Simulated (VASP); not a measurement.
# Mg3ZrN (P6/mmm) in VASP: single point with PBE

Aim: the single point of Mg3ZrN with PBE.

Program: VASP 6.6.1. These are calculated values, not measurements. Logs are shortened: lines on timing, memory, paths and dates and some standing lists are left out, and cuts for length are marked.

### 1 The cell of the first run

The structure is hexagonal, space group P6/mmm (No. 191). The conventional cell has a = 6.311 Å, b = 6.311 Å, c = 4.109 Å, α = 90.00°, β = 90.00°, γ = 120.00°. Mg (site symmetry mmm) has 2 Zr at 3.16 Å and 6 Mg at 3.16 to 4.11 Å and 4 N at 3.77 Å within 4.2 Å. Zr (site symmetry 6/mmm) has 2 N at 2.05 Å within 2.7 Å. Within 2.7 Å of N (site symmetry 6/mmm) lie 2 Zr at 2.05 Å.

The cell was generated, and may not be a known phase.

### 2 Single point, PBE

Input file INCAR:

```
SYSTEM = Mg3ZrN
ALGO     = Normal         ! electronic algorithm
EDIFF    = 1E-6           ! SCF threshold, eV
ENCUT    = 600            ! plane-wave cutoff, eV
GGA      = PE             ! functional
GGA_COMPAT= .FALSE.      
ISIF     = 2              ! what is computed and relaxed
ISMEAR   = 0              ! smearing method
LASPH    = .TRUE.         ! aspherical terms in the spheres
LCHARG   = .TRUE.         ! write CHGCAR
LELF     = .TRUE.         ! ELF
LREAL    = .FALSE.        ! projectors in reciprocal space
LVHAR    = .TRUE.       
LWAVE    = .FALSE.        ! write WAVECAR
NBANDS   = 20             ! bands
NELM     = 120            ! most SCF steps
PREC     = Accurate       ! precision mode
SIGMA    = 0.2            ! smearing width, eV
```

Input file KPOINTS:

```
k-points
0
G
  4 4 3
  0 0 0
```

Input file POSCAR:

```
Mg3ZrN
1.0
    6.3105990331      0.0000000000      0.0000000000
   -3.1552995166      5.4651390758      0.0000000000
    0.0000000000      0.0000000000      4.1085837543
Mg Zr N
3 1 1
Direct
    0.5000000000      0.0000000000      0.0000000000
    0.0000000000      0.5000000000      0.0000000000
    0.5000000000      0.5000000000      0.0000000000
    0.0000000000      0.0000000000      0.0000000000
    0.0000000000      0.0000000000      0.5000000000
```

Potentials or basis: VASP PAW PBE potentials, release 64 (Mg, Zr_sv, N).

Run with:

```console
$ cat potpaw_PBE.64/Mg/POTCAR potpaw_PBE.64/Zr_sv/POTCAR potpaw_PBE.64/N/POTCAR > POTCAR
$ mpirun -np 1 vasp_std > vasp.out
```

OUTCAR:

```text
SYSTEM = Mg3ZrN
   EDIFF = 1E-6
   ENCUT = 600
   GGA = PE
   ISIF = 2
   ISMEAR = 0
   LASPH = .TRUE.
   LREAL = .FALSE.
   NELM = 120
   PREC = Accurate

 ion  position               nearest neighbor table
   1  0.500  0.000  0.000-   4 3.16   4 3.16   2 3.16   2 3.16   3 3.16   3 3.16
   2  0.000  0.500  0.000-   3 3.16   3 3.16   1 3.16   1 3.16   4 3.16   4 3.16
   3  0.500  0.500  0.000-   2 3.16   2 3.16   4 3.16   4 3.16   1 3.16   1 3.16
   4  0.000  0.000  0.000-   5 2.05   5 2.05   1 3.16   1 3.16   3 3.16   3 3.16   2 3.16   2 3.16

   5  0.000  0.000  0.500-   4 2.05   4 2.05

  LATTYP: Found a hexagonal cell.
 ALAT       =     6.3105990331
 C/A-ratio  =     0.6510608157

  Lattice vectors:

 A1 = (   6.3105990331,   0.0000000000,   0.0000000000)
 A2 = (  -3.1552995166,   5.4651390758,   0.0000000000)
 A3 = (   0.0000000000,   0.0000000000,   4.1085837543)

Analysis of symmetry for initial positions (statically):
=====================================================================
 Subroutine PRICEL returns:
 Original cell was already a primitive cell.

 Routine SETGRP: Setting up the symmetry group for a
 hexagonal supercell.

 Subroutine GETGRP returns: Found 24 space group operations
 (whereof 24 operations were pure point group operations)
 out of a pool of 24 trial point group operations.

The static configuration has the point symmetry D_6h.

Analysis of symmetry for dynamics (positions and initial velocities):
=====================================================================
 Subroutine PRICEL returns:
 Original cell was already a primitive cell.

 Routine SETGRP: Setting up the symmetry group for a
 hexagonal supercell.

 Subroutine GETGRP returns: Found 24 space group operations
 (whereof 24 operations were pure point group operations)
 out of a pool of 24 trial point group operations.

The dynamic configuration has the point symmetry D_6h.

 Subroutine INISYM returns: Found 24 space group operations
 (whereof 24 operations are pure point group operations),
 and found     1 'primitive' translations

----------------------------------------------------------------------------------------

                                     Primitive cell

  volume of cell :     141.6981

  direct lattice vectors                    reciprocal lattice vectors
     6.310599033  0.000000000  0.000000000     0.158463562  0.091488980  0.000000000
    -3.155299517  5.465139076  0.000000000     0.000000000  0.182977960  0.000000000
     0.000000000  0.000000000  4.108583754     0.000000000  0.000000000  0.243392872

  length of vectors
     6.310599033  6.310599033  4.108583754     0.182977960  0.182977960  0.243392872

  position of ions in fractional coordinates (direct lattice)
     0.500000000  0.000000000  0.000000000
     0.000000000  0.500000000  0.000000000
     0.500000000  0.500000000  0.000000000
     0.000000000  0.000000000  0.000000000
     0.000000000  0.000000000  0.500000000

  ion indices of the primitive-cell ions
   primitive index   ion index
                 1           1
                 2           2
                 3           3
                 4           4
                 5           5

----------------------------------------------------------------------------------------

 KPOINTS: k-points

Automatic generation of k-mesh.
 Grid dimensions read from file:
 generate k-points for:    4    4    3

 Generating k-lattice:

  Cartesian coordinates                     Fractional coordinates (reciprocal lattice)
     0.039615890  0.022872245  0.000000000     0.250000000  0.000000000  0.000000000
     0.000000000  0.045744490  0.000000000     0.000000000  0.250000000  0.000000000
     0.000000000  0.000000000  0.081130957     0.000000000  0.000000000  0.333333333

  Length of vectors
     0.045744490  0.045744490  0.081130957

  Shift w.r.t. Gamma in fractional coordinates (k-lattice)
     0.000000000  0.000000000  0.000000000

 Subroutine IBZKPT returns following result:
 ===========================================

 Found      8 irreducible k-points:

 Following reciprocal coordinates:
            Coordinates               Weight
  0.000000  0.000000  0.000000      1.000000
  0.250000 -0.000000  0.000000      6.000000
  0.500000 -0.000000  0.000000      3.000000
  0.250000  0.250000  0.000000      6.000000
  0.000000  0.000000  0.333333      2.000000
  0.250000 -0.000000  0.333333     12.000000
  0.500000 -0.000000  0.333333      6.000000
  0.250000  0.250000  0.333333     12.000000
   k-points           NKPTS =      8   k-points in BZ     NKDIM =      8   number of bands    NBANDS=     20
   number of dos      NEDOS =    301   number of ions     NIONS =      5
   total plane-waves  NPLWV =  90000
   dimension x,y,z NGX =    50 NGY =   50 NGZ =   36
   dimension x,y,z NGXF=   100 NGYF=  100 NGZF=   72
   ions per type =               3   1   1
   NGX,Y,Z   is equivalent  to a cutoff of  13.17, 13.17, 14.57 a.u.
   NGXF,Y,Z  is equivalent  to a cutoff of  26.34, 26.34, 29.13 a.u.
 SYSTEM =  Mg3ZrN
   PREC   = accura    normal or accurate (medium, high low for compatibility)
   ISTART =      0    job   : 0-new  1-cont  2-samecut
   ICHARG =      2    charge: 1-file 2-atom 10-const
   ISPIN  =      1    spin polarized calculation?
   LNONCOLLINEAR =      F non collinear calculations
   LSORBIT =      F    spin-orbit coupling
   LASPH  =      T    aspherical Exc in radial PAW
   ENCUT  =  600.0 eV  44.10 Ry    6.64 a.u.  12.60 12.60  8.21*2*pi/ulx,y,z
   NELM   =    120;   NELMIN=  2; NELMDL= -5     # of ELM steps
   EDIFF  = 0.1E-05   stopping-criterion for ELM
   LREAL  =      F    real-space projection
   EDIFFG = 0.1E-04   stopping-criterion for IOM
   NSW    =      0    number of steps for IOM
   IBRION =     -1    ionic relax: 0-MD 1-quasi-New 2-CG
   NFREE  =      0    steps in history (QN), initial steepest desc. (CG)
   ISIF   =      2    stress and relaxation
   ISYM   =      2    0-nonsym 1-usesym 2-fastsym
   POTIM  = 0.5000    time-step for ionic-motion
   TEBEG  =    0.0;   TEEND  =   0.0 temperature during run
   PSTRESS=    0.0 pullay stress
   NELECT =      23.0000    total number of electrons
   NUPDOWN=      -1.0000    fix difference up-down
   EMIN   =  10.00;   EMAX   =-10.00  energy-range for DOS
   EFERMI =   0.00;   METHOD = LEGACY
   ISMEAR =     0;   SIGMA  =   0.20  broadening in eV -4-tet -1-fermi 0-gaus
   EFERMI_NEDOS =   21; number of points for ismear=-14 and -15
   IALGO  =     38    algorithm
   IMIX   =      4    mixing-type and parameters
     AMIX     =   0.40;   BMIX     =  1.00
     AMIX_MAG =   1.60;   BMIX_MAG =  1.00
  volume/ion in A,a.u.               =      28.34       191.25
  Fermi-wavevector in a.u.,A,eV,Ry     =   0.893023  1.687569 10.850519  0.797491
  Thomas-Fermi vector in A             =   2.015048
   LORBIT       =      0    0 simple, 1 ext, 2 COOP (PROOUT), +10 PAW based schemes
   GGA     = PE    functional components
   LHFCALC =     F    Hartree Fock is set to
   AEXX    =    0.0000 exact exchange contribution
   IVDW    =     0    specifies the selected vdW correction
   LEPSILON=     F    determine dielectric tensor
   LRPA    =     F    only Hartree local field effects (RPA)
 non-spin polarized calculation
 Gauss-broadening in eV      SIGMA  =   0.20
  energy-cutoff  :      600.00
  volume of cell :      141.70
 maximum number of plane-waves:      4752
   NGX = 25   NGY = 25   NGZ = 17

 number of electron      23.0000000 magnetization

 Free energy of the ion-electron system (eV)
  ---------------------------------------------------
  ext. energy  EPLUGINS =         0.00000000
  ---------------------------------------------------
  free energy    TOTEN  =       -19.33646953 eV

  energy without entropy =      -19.22515157  energy(sigma->0) =      -19.28081055

 E-fermi :   1.9899     XC(G=0):  -7.8481

 val. band max:        1.9789304094   @ k =   0.2500   0.2500   0.0000
 cond. band min:       2.0326613884   @ k =   0.5000  -0.0000   0.0000
 fundamental gap:      0.0537309790
 Fermi energy:         1.9898538531

 k-point     1 :       0.0000    0.0000    0.0000
  band No.  band energies     occupation
      1     -46.6946      2.00000
      2     -24.8509      2.00000
      3     -24.8509      2.00000
      4     -24.6752      2.00000
      5     -11.0218      2.00000
      6      -2.9685      2.00000
[... 12 lines left out ...]
     19       5.2420      0.00000
     20       5.7726      0.00000

 k-point     2 :       0.2500   -0.0000    0.0000
  band No.  band energies     occupation
      1     -46.6946      2.00000
      2     -24.8512      2.00000
      3     -24.8510      2.00000
      4     -24.6752      2.00000
      5     -11.0199      2.00000
      6      -2.6972      2.00000
[... 12 lines left out ...]
     19       6.2435      0.00000
     20       6.3721      0.00000

 k-point     3 :       0.5000   -0.0000    0.0000
  band No.  band energies     occupation
      1     -46.6946      2.00000
      2     -24.8516      2.00000
      3     -24.8511      2.00000
      4     -24.6753      2.00000
      5     -11.0181      2.00000
      6      -2.1396      2.00000
[... 12 lines left out ...]
     19       6.3196      0.00000
     20       7.1218      0.00000

 k-point     4 :       0.2500    0.2500    0.0000
  band No.  band energies     occupation
      1     -46.6946      2.00000
      2     -24.8515      2.00000
      3     -24.8512      2.00000
      4     -24.6753      2.00000
      5     -11.0181      2.00000
      6      -2.2089      2.00000
[... 12 lines left out ...]
     19       6.8801      0.00000
     20       6.9819      0.00000

 k-point     5 :       0.0000    0.0000    0.3333
  band No.  band energies     occupation
      1     -46.6925      2.00000
      2     -24.8454      2.00000
      3     -24.8454      2.00000
      4     -24.7859      2.00000
      5      -9.9450      2.00000
      6      -2.3450      2.00000
[... 12 lines left out ...]
     19       6.4030      0.00000
     20       6.4041      0.00000

 k-point     6 :       0.2500   -0.0000    0.3333
  band No.  band energies     occupation
      1     -46.6925      2.00000
      2     -24.8458      2.00000
      3     -24.8455      2.00000
      4     -24.7859      2.00000
      5      -9.9433      2.00000
      6      -2.0551      2.00000
[... 12 lines left out ...]
     19       6.3887      0.00000
     20       6.5586      0.00000

 k-point     7 :       0.5000   -0.0000    0.3333
  band No.  band energies     occupation
      1     -46.6925      2.00000
      2     -24.8461      2.00000
      3     -24.8456      2.00000
      4     -24.7859      2.00000
      5      -9.9417      2.00000
      6      -1.5017      2.00000
[... 12 lines left out ...]
     19       6.7176      0.00000
     20       6.7195      0.00000

 k-point     8 :       0.2500    0.2500    0.3333
  band No.  band energies     occupation
      1     -46.6925      2.00000
      2     -24.8460      2.00000
      3     -24.8458      2.00000
      4     -24.7859      2.00000
      5      -9.9417      2.00000
      6      -1.5691      2.00000
[... 12 lines left out ...]
     19       6.4808      0.00000
     20       6.6535      0.00000

------------------------ aborting loop because EDIFF is reached ----------------------------------------

  FORCE on cell =-STRESS in cart. coord.  units (eV):
  Direction    XX          YY          ZZ          XY          YZ          ZX
  --------------------------------------------------------------------------------------
  -------------------------------------------------------------------------------------
  Total       -0.0357902     -0.0357902     -0.1940748      0.0000000      0.0000000     -0.0000000
  in kB       -0.4046796     -0.4046796     -2.1943998      0.0000000      0.0000000     -0.0000000
  external PRESSURE =      -1.0012530 kB  Pullay stress =       0.0000000 kB

 VOLUME and BASIS-vectors are now :
 -----------------------------------------------------------------------------
  energy-cutoff  :      600.00
  volume of cell :      141.70
      direct lattice vectors                 reciprocal lattice vectors
     6.310599033  0.000000000  0.000000000     0.158463562  0.091488980  0.000000000
    -3.155299517  5.465139076  0.000000000     0.000000000  0.182977960  0.000000000
     0.000000000  0.000000000  4.108583754     0.000000000  0.000000000  0.243392872

 POSITION                                       TOTAL-FORCE (eV/Angst)
 -----------------------------------------------------------------------------------
      3.15530      0.00000      0.00000        -0.000000      0.000000      0.000000
     -1.57765      2.73257      0.00000        -0.000000      0.000000      0.000000
      1.57765      2.73257      0.00000         0.000000      0.000000      0.000000
      0.00000      0.00000      0.00000        -0.000000      0.000000      0.000000
      0.00000      0.00000      2.05429        -0.000000      0.000000      0.000000
 -----------------------------------------------------------------------------------
    total drift:                                0.000000      0.000000     -0.000000

  FREE ENERGIE OF THE ION-ELECTRON SYSTEM (eV)
  ---------------------------------------------------
  free  energy   TOTEN  =       -19.3364695261 eV

  energy  without entropy=      -19.2251515681  energy(sigma->0) =      -19.28081055
```

Run time: 40 s. Hardware: 1 thread of Intel Xeon (Emerald Rapids), shared host; peak memory 0.3 GiB.

What came out:

```yaml
Free_energy: -19.3365 eV
Pressure: -0.1 GPa
Band_gap_on_the_k_mesh: zero (an odd number of electrons rules out a gap without spin polarisation)
```

Caveat: the k points lie up to 0.51 Å⁻¹ apart, too coarse for converged energies and pressures of a metal.

The gap in the log of VASP goes by the Fermi energy; the results here count the filled bands.